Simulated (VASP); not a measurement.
# B2SbI3 (P4mm) in VASP: relaxation of cell and atoms with PBE

Aim: the relaxation of cell and atoms of B2SbI3 with PBE.

Program: VASP 6.6.1. These are calculated values, not measurements. Logs are shortened: lines on timing, memory, paths and dates and some standing lists are left out, and cuts for length are marked.

## Step 1: The cell of the first run

The structure is tetragonal, space group P4mm (No. 99). The conventional cell has a = 3.535 Å, b = 3.535 Å, c = 14.334 Å, α = 90.00°, β = 90.00°, γ = 90.00°. Within 2.9 Å of B (site symmetry 4mm) lie 1 I at 2.17 Å and 4 Sb at 2.65 Å. B (site symmetry 4mm) has 5 I at 2.15 to 2.61 Å within 2.8 Å. Sb (site symmetry 4mm) has 4 B at 2.65 Å and 4 Sb at 3.53 Å within 3.6 Å. Within 3.6 Å of I (site symmetry 4mm) lie 4 B at 2.61 Å and 4 I at 3.53 Å. I (site symmetry 4mm) has 1 B at 2.17 Å within 2.9 Å. Within 2.8 Å of I (site symmetry 4mm) lie 1 B at 2.15 Å.

The cell was generated, and may not be a known phase.

## Step 2: Relaxation of cell and atoms, PBE

Input file INCAR:

```
SYSTEM = B2SbI3
PREC = Accurate ; ENCUT = 600
EDIFF = 1E-7 ; ISMEAR = 0
SIGMA = 0.1 ; LREAL = .False.
LASPH = .True. ; NELM = 60
ALGO = Normal ; ISIF = 3
LWAVE = .False. ; LCHARG = .False.
GGA = PE ; IBRION = 2
NSW = 100 ; EDIFFG = -0.01
```

Input file KPOINTS:

```
regular mesh
0
Gamma
  10 10 4
  0 0 0
```

Input file POSCAR:

```
B2SbI3
1.0
    3.5345107043      0.0000000000      0.0000000000
    0.0000000000      3.5345107043      0.0000000000
    0.0000000000      0.0000000000     14.3342242620
B Sb I
2 1 3
Direct
    0.0000000000      0.0000000000      0.1229439493
    0.5000000000      0.5000000000      0.6472794414
    0.5000000000      0.5000000000      0.0621844733
    0.0000000000      0.0000000000      0.5954399916
    0.0000000000      0.0000000000      0.2746489914
    0.5000000000      0.5000000000      0.7975021129
```

Potentials or basis: VASP PAW PBE potentials, release 64 (B, Sb, I).

Run with:

```bash
> cat potpaw_PBE.64/B/POTCAR potpaw_PBE.64/Sb/POTCAR potpaw_PBE.64/I/POTCAR > POTCAR
> mpirun -np 1 vasp_std > vasp.out
```

OUTCAR:

```text
SYSTEM = B2SbI3
   PREC = Accurate
   ENCUT = 600
   EDIFF = 1E-7
   ISMEAR = 0
   LREAL = .False.
   LASPH = .True.
   NELM = 60
   ISIF = 3
   GGA = PE
   IBRION = 2
   NSW = 100
   EDIFFG = -0.01

 ion  position               nearest neighbor table
   1  0.000  0.000  0.123-   5 2.17   3 2.65   3 2.65   3 2.65   3 2.65
   2  0.500  0.500  0.647-   6 2.15   4 2.61   4 2.61   4 2.61   4 2.61
   3  0.500  0.500  0.062-   1 2.65   1 2.65   1 2.65   1 2.65
   4  0.000  0.000  0.595-   2 2.61   2 2.61   2 2.61   2 2.61
   5  0.000  0.000  0.275-   1 2.17
   6  0.500  0.500  0.798-   2 2.15

  LATTYP: Found a simple tetragonal cell.
 ALAT       =     3.5345107043
 C/A-ratio  =     4.0555045553

  Lattice vectors:

 A1 = (   3.5345107043,   0.0000000000,   0.0000000000)
 A2 = (   0.0000000000,   3.5345107043,   0.0000000000)
 A3 = (   0.0000000000,   0.0000000000,  14.3342242620)

Analysis of symmetry for initial positions (statically):
=====================================================================
 Subroutine PRICEL returns:
 Original cell was already a primitive cell.

 Routine SETGRP: Setting up the symmetry group for a
 simple tetragonal supercell.

 Subroutine GETGRP returns: Found  8 space group operations
 (whereof  8 operations were pure point group operations)
 out of a pool of 16 trial point group operations.

The static configuration has the point symmetry C_4v.

Analysis of symmetry for dynamics (positions and initial velocities):
=====================================================================
 Subroutine PRICEL returns:
 Original cell was already a primitive cell.

 Routine SETGRP: Setting up the symmetry group for a
 simple tetragonal supercell.

 Subroutine GETGRP returns: Found  8 space group operations
 (whereof  8 operations were pure point group operations)
 out of a pool of 16 trial point group operations.

The dynamic configuration has the point symmetry C_4v.

 Subroutine INISYM returns: Found  8 space group operations
 (whereof  8 operations are pure point group operations),
 and found     1 'primitive' translations

----------------------------------------------------------------------------------------

                                     Primitive cell

  volume of cell :     179.0741

  direct lattice vectors                    reciprocal lattice vectors
     3.534510704  0.000000000  0.000000000     0.282924592  0.000000000  0.000000000
     0.000000000  3.534510704  0.000000000     0.000000000  0.282924592  0.000000000
     0.000000000  0.000000000 14.334224262     0.000000000  0.000000000  0.069763106

  length of vectors
     3.534510704  3.534510704 14.334224262     0.282924592  0.282924592  0.069763106

  position of ions in fractional coordinates (direct lattice)
     0.000000000  0.000000000  0.122943949
     0.500000000  0.500000000  0.647279441
     0.500000000  0.500000000  0.062184473
     0.000000000  0.000000000  0.595439992
     0.000000000  0.000000000  0.274648991
     0.500000000  0.500000000  0.797502113

  ion indices of the primitive-cell ions
   primitive index   ion index
                 1           1
                 2           2
                 3           3
                 4           4
                 5           5
                 6           6

----------------------------------------------------------------------------------------

 KPOINTS: regular mesh

Automatic generation of k-mesh.
 Grid dimensions read from file:
 generate k-points for:   10   10    4

 Generating k-lattice:

  Cartesian coordinates                     Fractional coordinates (reciprocal lattice)
     0.028292459  0.000000000  0.000000000     0.100000000  0.000000000  0.000000000
     0.000000000  0.028292459  0.000000000     0.000000000  0.100000000  0.000000000
     0.000000000  0.000000000  0.017440776     0.000000000  0.000000000  0.250000000

  Length of vectors
     0.028292459  0.028292459  0.017440776

  Shift w.r.t. Gamma in fractional coordinates (k-lattice)
     0.000000000  0.000000000  0.000000000

 Subroutine IBZKPT returns following result:
 ===========================================

 Found     63 irreducible k-points:

 Following reciprocal coordinates:
            Coordinates               Weight
  0.000000  0.000000  0.000000      1.000000
  0.100000  0.000000  0.000000      4.000000
  0.200000  0.000000  0.000000      4.000000
  0.300000  0.000000  0.000000      4.000000
  0.400000  0.000000  0.000000      4.000000
  0.500000  0.000000  0.000000      2.000000
[... 16 lines left out ...]
  0.100000  0.000000  0.250000      8.000000
  0.200000  0.000000  0.250000      8.000000
 [... further k-points ...]
   k-points           NKPTS =     63   k-points in BZ     NKDIM =     63   number of bands    NBANDS=     20
   number of dos      NEDOS =    301   number of ions     NIONS =      6
   total plane-waves  NPLWV =  94080
   dimension x,y,z NGX =    28 NGY =   28 NGZ =  120
   dimension x,y,z NGXF=    56 NGYF=   56 NGZF=  240
   ions per type =               2   1   3
   NGX,Y,Z   is equivalent  to a cutoff of  13.17, 13.17, 13.92 a.u.
   NGXF,Y,Z  is equivalent  to a cutoff of  26.34, 26.34, 27.83 a.u.
 SYSTEM =  B2SbI3
   PREC   = accura    normal or accurate (medium, high low for compatibility)
   ISTART =      0    job   : 0-new  1-cont  2-samecut
   ICHARG =      2    charge: 1-file 2-atom 10-const
   ISPIN  =      1    spin polarized calculation?
   LNONCOLLINEAR =      F non collinear calculations
   LSORBIT =      F    spin-orbit coupling
   LASPH  =      T    aspherical Exc in radial PAW
   ENCUT  =  600.0 eV  44.10 Ry    6.64 a.u.   7.06  7.06 28.63*2*pi/ulx,y,z
   NELM   =     60;   NELMIN=  2; NELMDL= -5     # of ELM steps
   EDIFF  = 0.1E-06   stopping-criterion for ELM
   LREAL  =      F    real-space projection
   EDIFFG = -.1E-01   stopping-criterion for IOM
   NSW    =    100    number of steps for IOM
   IBRION =      2    ionic relax: 0-MD 1-quasi-New 2-CG
   NFREE  =      1    steps in history (QN), initial steepest desc. (CG)
   ISIF   =      3    stress and relaxation
   ISYM   =      2    0-nonsym 1-usesym 2-fastsym
   POTIM  = 0.5000    time-step for ionic-motion
   TEBEG  =    0.0;   TEEND  =   0.0 temperature during run
   PSTRESS=    0.0 pullay stress
   NELECT =      32.0000    total number of electrons
   NUPDOWN=      -1.0000    fix difference up-down
   EMIN   =  10.00;   EMAX   =-10.00  energy-range for DOS
   EFERMI =   0.00;   METHOD = LEGACY
   ISMEAR =     0;   SIGMA  =   0.10  broadening in eV -4-tet -1-fermi 0-gaus
   EFERMI_NEDOS =   21; number of points for ismear=-14 and -15
   IALGO  =     38    algorithm
   IMIX   =      4    mixing-type and parameters
     AMIX     =   0.40;   BMIX     =  1.00
     AMIX_MAG =   1.60;   BMIX_MAG =  1.00
  volume/ion in A,a.u.               =      29.85       201.41
  Fermi-wavevector in a.u.,A,eV,Ry     =   0.922105  1.742527 11.568739  0.850278
  Thomas-Fermi vector in A             =   2.047596
   LORBIT       =      0    0 simple, 1 ext, 2 COOP (PROOUT), +10 PAW based schemes
   GGA     = PE    functional components
   LHFCALC =     F    Hartree Fock is set to
   AEXX    =    0.0000 exact exchange contribution
   IVDW    =     0    specifies the selected vdW correction
   LEPSILON=     F    determine dielectric tensor
   LRPA    =     F    only Hartree local field effects (RPA)
 conjugate gradient relaxation of ions
 non-spin polarized calculation
 Gauss-broadening in eV      SIGMA  =   0.10
  energy-cutoff  :      600.00
  volume of cell :      179.07
 maximum number of plane-waves:      6009
   NGX = 15   NGY = 15   NGZ = 57

--------------------------------------- Ionic step        1  -------------------------------------------

 number of electron      32.0000003 magnetization

 Free energy of the ion-electron system (eV)
  ---------------------------------------------------
  ext. energy  EPLUGINS =         0.00000000
  ---------------------------------------------------
  free energy    TOTEN  =       -17.66645323 eV

  energy without entropy =      -17.65695615  energy(sigma->0) =      -17.66170469

------------------------ aborting loop because EDIFF is reached ----------------------------------------

  FORCE on cell =-STRESS in cart. coord.  units (eV):
  Direction    XX          YY          ZZ          XY          YZ          ZX
  --------------------------------------------------------------------------------------
  -------------------------------------------------------------------------------------
  Total       -0.2667942     -0.2667942      0.2010576      0.0000000      0.0000000      0.0000000
  in kB       -2.3870100     -2.3870100      1.7988637      0.0000000      0.0000000      0.0000000
  external PRESSURE =      -0.9917187 kB  Pullay stress =       0.0000000 kB
[... 101 lines left out ...]
  FREE ENERGIE OF THE ION-ELECTRON SYSTEM (eV)
  ---------------------------------------------------
  free  energy   TOTEN  =       -17.6672603433 eV

  energy  without entropy=      -17.6578942110  energy(sigma->0) =      -17.66257728

[... ionic steps 4 to 11 ...]

--------------------------------------- Ionic step       12  -------------------------------------------

 number of electron      32.0000002 magnetization

------------------------ aborting loop because EDIFF is reached ----------------------------------------

  FORCE on cell =-STRESS in cart. coord.  units (eV):
  Direction    XX          YY          ZZ          XY          YZ          ZX
  --------------------------------------------------------------------------------------
  -------------------------------------------------------------------------------------
  Total       -0.0098586     -0.0098586     -0.0459476      0.0000000      0.0000000      0.0000000
  in kB       -0.0873084     -0.0873084     -0.4069131      0.0000000      0.0000000      0.0000000
  external PRESSURE =      -0.1938433 kB  Pullay stress =       0.0000000 kB
[... 65 lines left out ...]
  energy  without entropy=      -17.6593331607  energy(sigma->0) =      -17.66403731

--------------------------------------- Ionic step       14  -------------------------------------------

 number of electron      32.0000002 magnetization

 Free energy of the ion-electron system (eV)
  ---------------------------------------------------
  ext. energy  EPLUGINS =         0.00000000
  ---------------------------------------------------
  free energy    TOTEN  =       -17.66877682 eV

  energy without entropy =      -17.65938511  energy(sigma->0) =      -17.66408096

 E-fermi :   4.1691     XC(G=0):  -8.3436

 val. band max:        4.1476531388   @ k =   0.2000   0.1000   0.0000
 cond. band min:       4.2016205862   @ k =   0.2000   0.0000   0.0000
 fundamental gap:      0.0539674474
 Fermi energy:         4.1691332150

 k-point     1 :       0.0000    0.0000    0.0000
  band No.  band energies     occupation
      1     -11.1525      2.00000
      2      -9.8397      2.00000
      3      -9.4640      2.00000
      4      -6.7464      2.00000
      5      -2.6005      2.00000
      6      -1.5714      2.00000
[... 12 lines left out ...]
     19       7.2874      0.00000
[... 513 lines left out ...]
      4      -6.3467      2.00000
      5      -2.8150      2.00000
      6      -1.6038      2.00000
[... 12 lines left out ...]
     19       7.0534      0.00000
     20       7.5100      0.00000

 [... further k-points ...]

------------------------ aborting loop because EDIFF is reached ----------------------------------------

  FORCE on cell =-STRESS in cart. coord.  units (eV):
  Direction    XX          YY          ZZ          XY          YZ          ZX
  --------------------------------------------------------------------------------------
  -------------------------------------------------------------------------------------
  Total        0.0040197      0.0040197      0.0030817      0.0000000      0.0000000      0.0000000
  in kB        0.0356114      0.0356114      0.0273015      0.0000000      0.0000000      0.0000000
  external PRESSURE =       0.0328415 kB  Pullay stress =       0.0000000 kB
[... 21 lines left out ...]
  FREE ENERGIE OF THE ION-ELECTRON SYSTEM (eV)
  ---------------------------------------------------
  free  energy   TOTEN  =       -17.6687768171 eV

  energy  without entropy=      -17.6593851081  energy(sigma->0) =      -17.66408096

 reached required accuracy - stopping structural energy minimisation
```

It took 66 min on 1 thread of Intel Xeon 8259CL, shared host; peak memory 0.52 GiB.

What came out:

```yaml
Free_energy: -17.6688 eV
Relaxed_volume: 30.14 Å³/atom
Relaxed_cell: a = 3.524 Å, b = 3.524 Å, c = 14.559 Å, α = 90.00°, β = 90.00°, γ = 90.00°
Space_group_after_relaxing_to_0.1_Å: P4mm (No. 99)
Energy_gained_by_relaxing: 0.4 meV/atom
Ionic_steps: 14
Pressure_after_relaxing: 0.0 GPa
Largest_force_after_relaxing: 0.006 eV/Å
Band_gap_on_the_k_mesh: zero (bands 16 and 17 overlap by 3.53 eV)
```

Forces in eV/Å, atoms in the order of the input:
```
B    0.000  0.000 -0.006
B    0.000  0.000 -0.002
Sb   0.000  0.000  0.001
I    0.000  0.000  0.004
I    0.000  0.000  0.005
I    0.000  0.000 -0.002
```

Step by step:
```csv
step,energy change (eV),largest force (eV/Å),pressure (GPa),volume (Å³)
1,0.0000,0.0255,-0.10,179.07
2,-0.0008,0.0583,-0.03,178.59
3,-0.0008,0.0585,-0.03,178.59
4,-0.0010,0.0147,0.07,178.31
5,-0.0010,0.0160,0.07,178.33
6,-0.0012,0.0145,0.06,178.51
7,-0.0016,0.0176,0.05,179.03
8,-0.0021,0.0327,0.02,180.06
9,-0.0018,0.0701,-0.01,182.14
10,-0.0022,0.0464,0.01,180.79
11,-0.0016,0.1153,-0.11,181.32
12,-0.0023,0.0114,-0.02,180.91
13,-0.0023,0.0268,0.03,180.76
14,-0.0023,0.0063,0.00,180.85
```

Final structure:
```xyz
6
Lattice="3.5244 0.0000 0.0000 0.0000 3.5244 0.0000 0.0000 0.0000 14.5591" Properties=species:S:1:pos:R:3 pbc="T T T"
B     0.0000    0.0000    1.8071
B     1.7622    1.7622    9.4219
Sb    1.7622    1.7622    0.9303
I     0.0000    0.0000    8.6814
I     0.0000    3.5244    3.9822
I     1.7622    1.7622   11.5747
```

Levels at points of the mesh, in eV from the Fermi level:
```tsv
k point	band 12	band 13	band 14	band 15	band 16	band 17	band 18	band 19	band 20
(0.00, 0.00, 0.00)	-1.43	-1.08	-0.44	-0.44	0.39	0.39	0.81	3.12	3.78
(0.50, 0.00, 0.00)	-1.33	-1.01	-0.80	-0.48	1.59	1.78	1.79	2.29	2.54
(0.50, 0.50, 0.00)	-3.54	-3.04	-3.04	-2.65	-2.54	-1.94	0.52	2.68	2.68
(0.00, 0.00, 0.50)	-1.43	-1.14	-0.44	-0.44	0.39	0.39	0.82	3.21	3.84
(0.50, 0.00, 0.50)	-1.33	-1.03	-0.80	-0.48	1.59	1.84	1.84	2.29	2.55
(0.50, 0.50, 0.50)	-3.54	-3.04	-3.04	-2.65	-2.54	-1.93	0.52	2.73	2.73
```

Caveat: spin-orbit coupling is left out, which moves the levels of the heavy elements; this functional lacks dispersion, which binds layers or chains, so the pressure and a relaxed spacing across them are unreliable.

The gap in the log of VASP goes by the Fermi energy; the results here count the filled bands.